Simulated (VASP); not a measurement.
# Cu (a cell with a defect) in VASP: a series of runs, part 2 of 2

VASP 6.6.1.

## 3. Relaxation of the atoms, PBE (atoms taken out)

INCAR reads:

```
SYSTEM = Cu
ALGO     = Normal         ! electronic algorithm
EDIFF    = 1E-6           ! SCF threshold, eV
EDIFFG   = -0.02          ! ionic threshold
ENCUT    = 520            ! plane-wave cutoff, eV
GGA      = PE             ! functional
IBRION   = 2              ! ionic algorithm
ISIF     = 2              ! what is computed and relaxed
ISMEAR   = 0              ! smearing method
LASPH    = .TRUE.         ! aspherical terms in the spheres
LCHARG   = .FALSE.        ! write CHGCAR
LREAL    = Auto         
LUSENCCL = .FALSE.      
LWAVE    = .FALSE.        ! write WAVECAR
NELM     = 100            ! most SCF steps
NSW      = 80             ! ionic steps
PREC     = Accurate       ! precision mode
SIGMA    = 0.1            ! smearing width, eV
```

KPOINTS reads:

```
k-points
0
G
  4 4 4
  0 0 0
```

POSCAR reads:

```
Cu
1.0
    5.4446223830      0.0000000000      5.4446223830
    5.4446223830      5.4446223830      0.0000000000
    0.0000000000      5.4446223830      5.4446223830
Cu
26
Direct
    0.0000000000      0.1666666667      0.0000000000
    0.0000000000      0.6666666667      0.0000000000
    0.3333333333      0.0000000000      0.0000000000
    0.3333333333      0.3333333333      0.0000000000
    0.3333333333      0.6666666667      0.0000000000
    0.6666666667      0.0000000000      0.0000000000
    0.6666666667      0.3333333333      0.0000000000
    0.6666666667      0.6666666667      0.0000000000
    0.0000000000      0.0000000000      0.3333333333
    0.0000000000      0.3333333333      0.3333333333
    0.0000000000      0.6666666667      0.3333333333
    0.3333333333      0.0000000000      0.3333333333
    0.3333333333      0.3333333333      0.3333333333
    0.3333333333      0.6666666667      0.3333333333
    0.6666666667      0.0000000000      0.3333333333
    0.6666666667      0.3333333333      0.3333333333
    0.6666666667      0.6666666667      0.3333333333
    0.0000000000      0.0000000000      0.6666666667
    0.0000000000      0.3333333333      0.6666666667
    0.0000000000      0.6666666667      0.6666666667
    0.3333333333      0.0000000000      0.6666666667
    0.3333333333      0.3333333333      0.6666666667
    0.3333333333      0.6666666667      0.6666666667
    0.6666666667      0.0000000000      0.6666666667
    0.6666666667      0.3333333333      0.6666666667
    0.6666666667      0.6666666667      0.6666666667
```

Potentials or basis: VASP PAW PBE potentials, release 64 (Cu).

Run with:

```bash
cat potpaw_PBE.64/Cu/POTCAR > POTCAR
mpirun -np 1 vasp_std > vasp.out
```

OUTCAR:

```text
SYSTEM = Cu
   EDIFF = 1E-6
   EDIFFG = -0.02
   ENCUT = 520
   GGA = PE
   IBRION = 2
   ISIF = 2
   ISMEAR = 0
   LASPH = .TRUE.
   LREAL = Auto
   NELM = 100
   NSW = 80
   PREC = Accurate

 ion  position               nearest neighbor table
   1  0.000  0.167  0.000-   3 2.22   7 2.22   9 2.22  19 2.22
   2  0.000  0.667  0.000-   5 2.57   6 2.57   8 2.57  11 2.57  17 2.57  18 2.57  20 2.57  23 2.57
                            10 2.57   4 2.57
   3  0.333  0.000  0.000-   1 2.22   4 2.57   5 2.57   9 2.57  12 2.57  14 2.57  21 2.57  22 2.57
                             8 2.57  24 2.57   6 2.57
   4  0.333  0.333  0.000-   3 2.57  10 2.57  12 2.57  13 2.57  22 2.57   2 2.57   6 2.57  23 2.57
                            25 2.57   5 2.57   7 2.57
   5  0.333  0.667  0.000-   2 2.57   3 2.57  11 2.57  14 2.57  21 2.57  23 2.57  13 2.57  26 2.57
                             4 2.57   7 2.57   8 2.57
   6  0.667  0.000  0.000-   2 2.57   7 2.57   8 2.57  15 2.57  17 2.57  18 2.57  24 2.57  25 2.57
                            12 2.57   4 2.57   3 2.57
   7  0.667  0.333  0.000-   1 2.22   6 2.57  15 2.57  16 2.57  19 2.57  25 2.57  13 2.57  26 2.57
                             5 2.57   4 2.57   8 2.57
   8  0.667  0.667  0.000-   2 2.57   6 2.57  17 2.57  20 2.57  24 2.57  26 2.57  14 2.57  16 2.57
                             3 2.57   5 2.57   7 2.57
   9  0.000  0.000  0.333-   1 2.22   3 2.57  10 2.57  11 2.57  12 2.57  14 2.57  15 2.57  16 2.57
                            20 2.57  24 2.57  18 2.57
  10  0.000  0.333  0.333-   4 2.57   9 2.57  12 2.57  13 2.57  16 2.57   2 2.57  17 2.57  18 2.57
[... 19 lines left out ...]
  20  0.000  0.667  0.667-   2 2.57   8 2.57  18 2.57  23 2.57  24 2.57  26 2.57  14 2.57   9 2.57
                            22 2.57  11 2.57  19 2.57
  21  0.333  0.000  0.667-   3 2.57   5 2.57  18 2.57  19 2.57  22 2.57  23 2.57  13 2.57  26 2.57
                            15 2.57  24 2.57  12 2.57
  22  0.333  0.333  0.667-   3 2.57   4 2.57  19 2.57  21 2.57  20 2.57  24 2.57  14 2.57  16 2.57
                            23 2.57  13 2.57  25 2.57
  23  0.333  0.667  0.667-   2 2.57   5 2.57  18 2.57  20 2.57  21 2.57  12 2.57   4 2.57  17 2.57
                            14 2.57  22 2.57  25 2.57  26 2.57
  24  0.667  0.000  0.667-   6 2.57   8 2.57  18 2.57  20 2.57  25 2.57  26 2.57   9 2.57  22 2.57
                            16 2.57   3 2.57  21 2.57  15 2.57
  25  0.667  0.333  0.667-   6 2.57   7 2.57  18 2.57  19 2.57  24 2.57  10 2.57   4 2.57  17 2.57
                            22 2.57  23 2.57  16 2.57  26 2.57
  26  0.667  0.667  0.667-   8 2.57  20 2.57  24 2.57  11 2.57  15 2.57  19 2.57   7 2.57  21 2.57
                             5 2.57  23 2.57  17 2.57  25 2.57
[... 220 lines left out ...]

 number of electron     285.9999932 magnetization

 Free energy of the ion-electron system (eV)
  ---------------------------------------------------
  ext. energy  EPLUGINS =         0.00000000
  ---------------------------------------------------
  free energy    TOTEN  =       -94.53750641 eV

  energy without entropy =      -94.47091928  energy(sigma->0) =      -94.50421285

------------------------ aborting loop because EDIFF is reached ----------------------------------------

  FORCE on cell =-STRESS in cart. coord.  units (eV):
  Direction    XX          YY          ZZ          XY          YZ          ZX
  --------------------------------------------------------------------------------------
  -------------------------------------------------------------------------------------
  Total       -1.7158137     -1.7158137      6.2936431     -2.6476400     -0.0000000      0.0000000
  in kB       -8.5162307     -8.5162307     31.2377253    -13.1412365     -0.0000000      0.0000000
  external PRESSURE =       4.7350880 kB  Pullay stress =       0.0000000 kB
[... 407 lines left out ...]
--------------------------------------- Ionic step        8  -------------------------------------------

 number of electron     286.0000010 magnetization

 Free energy of the ion-electron system (eV)
  ---------------------------------------------------
  ext. energy  EPLUGINS =         0.00000000
  ---------------------------------------------------
  free energy    TOTEN  =       -95.05573725 eV

  energy without entropy =      -94.98671812  energy(sigma->0) =      -95.02122768

 E-fermi :   6.9020     XC(G=0): -12.4092

 val. band max:        6.9004661035   @ k =   0.2500   0.0000   0.5000
 cond. band min:       6.9204973093   @ k =   0.5000   0.5000   0.0000
 fundamental gap:      0.0200312058
 Fermi energy:         6.9019873483

 k-point     1 :       0.0000    0.0000    0.0000
  band No.  band energies     occupation
      1      -2.0454      2.00000
      2       1.1504      2.00000
      3       1.1896      2.00000
      4       1.1914      2.00000
      5       1.1914      2.00000
      6       1.1921      2.00000
[... 2833 lines left out ...]
    154       9.5843      0.00000
    155       9.7587      0.00000
 [bands above 155 left out]

------------------------ aborting loop because EDIFF is reached ----------------------------------------

  FORCE on cell =-STRESS in cart. coord.  units (eV):
  Direction    XX          YY          ZZ          XY          YZ          ZX
  --------------------------------------------------------------------------------------
  -------------------------------------------------------------------------------------
  Total       -2.4245354     -2.4245354      1.1304936     -0.6153943      0.0000000      0.0000000
  in kB      -12.0338838    -12.0338838      5.6110663     -3.0544339      0.0000000      0.0000000
  external PRESSURE =      -6.1522338 kB  Pullay stress =       0.0000000 kB
[... 41 lines left out ...]
  FREE ENERGIE OF THE ION-ELECTRON SYSTEM (eV)
  ---------------------------------------------------
  free  energy   TOTEN  =       -95.0557372518 eV

  energy  without entropy=      -94.9867181169  energy(sigma->0) =      -95.02122768

 reached required accuracy - stopping structural energy minimisation
```

OSZICAR:

```text
N       E                     dE             d eps       ncg     rms          rms(c)
DAV:   1     0.318118017355E+04    0.31812E+04   -0.11371E+05  6156   0.296E+03
DAV:   2     0.513597238779E+03   -0.26676E+04   -0.25842E+04  6156   0.645E+02
DAV:   3    -0.669678210513E+02   -0.58057E+03   -0.54331E+03  6156   0.302E+02
DAV:   4    -0.116189899782E+03   -0.49222E+02   -0.46300E+02  6466   0.117E+02
[... 100 lines left out ...]
DAV:   5    -0.950557407054E+02    0.10990E-03   -0.24720E-04  9225   0.886E-02    0.153E-02
DAV:   6    -0.950557396820E+02    0.10234E-05   -0.28647E-05  8818   0.103E-01    0.118E-02
DAV:   7    -0.950557383599E+02    0.13221E-05   -0.12437E-05  6519   0.707E-02    0.670E-03
DAV:   8    -0.950557372969E+02    0.10629E-05   -0.25964E-06  4368   0.192E-02    0.291E-03
DAV:   9    -0.950557372518E+02    0.45089E-07   -0.21708E-06  3632   0.172E-02
   8 F= -.95055737E+02 E0= -.95021228E+02  d E =-.176900E-02
```

It took 60 min on 1 × NVIDIA H100 80GB with 1 thread of AMD EPYC 7R13 (Zen 3), shared host; peak memory 1.8 GiB.

What came out:

```
Free energy                  : -95.0557 eV
Energy gained by relaxing    : 19.9 meV/atom
Ionic steps                  : 8
Pressure after relaxing      : -0.6 GPa
Largest force after relaxing : 0.016 eV/Å
Band gap on the k mesh       : zero (bands 143 and 144 overlap by 1.47 eV)
```

Forces on the atoms (eV/Å):
```
Cu   0.000  0.000  0.000
Cu   0.000  0.000  0.000
Cu  -0.003  0.003 -0.008
Cu   0.001  0.001  0.010
Cu  -0.001 -0.001  0.010
Cu  -0.001 -0.001 -0.010
Cu   0.003 -0.003  0.008
Cu   0.001  0.001 -0.010
Cu   0.003 -0.003 -0.008
Cu   0.001  0.001  0.010
Cu  -0.001 -0.001  0.010
Cu  -0.007 -0.007  0.012
Cu   0.000  0.000 -0.001
Cu   0.007  0.007  0.012
Cu   0.007 -0.007  0.000
Cu   0.007 -0.007  0.000
Cu   0.006 -0.006  0.000
Cu  -0.001 -0.001 -0.010
Cu  -0.003  0.003  0.008
Cu   0.001  0.001 -0.010
Cu  -0.007  0.007  0.000
Cu  -0.007  0.007  0.000
Cu  -0.006  0.006  0.000
Cu   0.000  0.000  0.001
Cu   0.007  0.007 -0.012
Cu  -0.007 -0.007 -0.012
```

Stress tensor (GPa, compression positive):
```
-1.20 -0.31  0.00
-0.31 -1.20  0.00
 0.00  0.00  0.56
```

Step by step:
| step | energy change (eV) | largest force (eV/Å) | pressure (GPa) |
| --- | --- | --- | --- |
| 1 | 0.0000 | 1.3423 | 0.47 |
| 2 | -0.2829 | 0.5840 | -0.05 |
| 3 | -0.3837 | 0.3403 | -0.15 |
| 4 | -0.4494 | 0.1925 | -0.26 |
| 5 | -0.4907 | 0.1375 | -0.52 |
| 6 | -0.5039 | 0.0939 | -0.73 |
| 7 | -0.5165 | 0.0766 | -0.67 |
| 8 | -0.5182 | 0.0156 | -0.62 |

Final structure:
```yaml
crystal:
  lattice:
    - [5.44462, 0.00000, 5.44462]
    - [5.44462, 5.44462, 0.00000]
    - [0.00000, 5.44462, 5.44462]
  atoms:
    - { symbol: Cu, position: [0.00000, 0.16667, 0.00000] }
    - { symbol: Cu, position: [0.00000, 0.66667, 0.00000] }
    - { symbol: Cu, position: [0.35476, 0.98448, 0.00961] }
    - { symbol: Cu, position: [0.32317, 0.33243, 0.99918] }
    - { symbol: Cu, position: [0.32317, 0.67855, 0.99918] }
    - { symbol: Cu, position: [0.67683, 0.00090, 0.00082] }
    - { symbol: Cu, position: [0.64524, 0.34885, 0.99039] }
    - { symbol: Cu, position: [0.67683, 0.65479, 0.00082] }
    - { symbol: Cu, position: [0.00961, 0.98448, 0.35476] }
    - { symbol: Cu, position: [0.99918, 0.33243, 0.32317] }
    - { symbol: Cu, position: [0.99918, 0.67855, 0.32317] }
    - { symbol: Cu, position: [0.33844, 0.00004, 0.33844] }
    - { symbol: Cu, position: [0.33048, 0.33619, 0.33048] }
    - { symbol: Cu, position: [0.33844, 0.65642, 0.33844] }
    - { symbol: Cu, position: [0.67610, 0.00631, 0.32390] }
    - { symbol: Cu, position: [0.67610, 0.32702, 0.32390] }
    - { symbol: Cu, position: [0.66888, 0.66667, 0.33112] }
    - { symbol: Cu, position: [0.00082, 0.00090, 0.67683] }
    - { symbol: Cu, position: [0.99039, 0.34885, 0.64524] }
    - { symbol: Cu, position: [0.00082, 0.65479, 0.67683] }
    - { symbol: Cu, position: [0.32390, 0.00631, 0.67610] }
    - { symbol: Cu, position: [0.32390, 0.32702, 0.67610] }
    - { symbol: Cu, position: [0.33112, 0.66667, 0.66888] }
    - { symbol: Cu, position: [0.66952, 0.99715, 0.66952] }
    - { symbol: Cu, position: [0.66156, 0.33330, 0.66156] }
    - { symbol: Cu, position: [0.66156, 0.67691, 0.66156] }
```

Caveat: the cell differs from its parent crystal (atoms taken out).

The gap in the log of VASP goes by the Fermi energy; the results here count the filled bands.